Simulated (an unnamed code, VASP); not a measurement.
## FeO: VASP beside the unnamed code

```
CELL_PARAMETERS angstrom
1.51768 0.87623 2.51579
-1.51768 0.87623 2.51579
0.00000 -1.75247 2.51579
ATOMIC_POSITIONS crystal
Fe 0.00000 0.00000 0.00000
O 0.50000 0.50000 0.50000
```

Alike in both runs: task single point; functional PBE; k mesh 9 × 9 × 9; occupations fermi-dirac, width 0.05 eV; collinear spin; fixed moment 0.8 μB.

|  | VASP | unnamed code |
| --- | --- | --- |
| version | VASP 6.6.1 | unnamed code |
| potentials or method | VASP PAW PBE potentials, release 64 (Fe_sv, O) | unnamed-code PAW |
| plane-wave cutoff (eV) | 700 | 420 |
| valence electrons in the cell | 22 | 22 |

```csv
,VASP,unnamed code,unnamed code less VASP
pressure (GPa),-23.9,-23.0,+0.93
"traceless stress, the component that is largest in VASP (GPa)",0.24,0.26,+0.016
net moment per atom (μB),0.40,0.40,0.000
size of the moment on the site where the two differ most (μB),0.75,0.75,-0.006
```

Site moments also hang on the region over which each program counts them.

Time and hardware:

- unnamed code: 3.9 s of wall time on 2 threads of an Arm Neoverse V2, started by `dft run input.yaml --threads 2 --pin off --max-ram 5632MiB --backend cpu --events-out ev --progress --plain --runs-dir out`.

Each time is that of a single run on a host shared with other jobs, which can slow it. A time includes anything else that the run computed. The unnamed code was a development build.
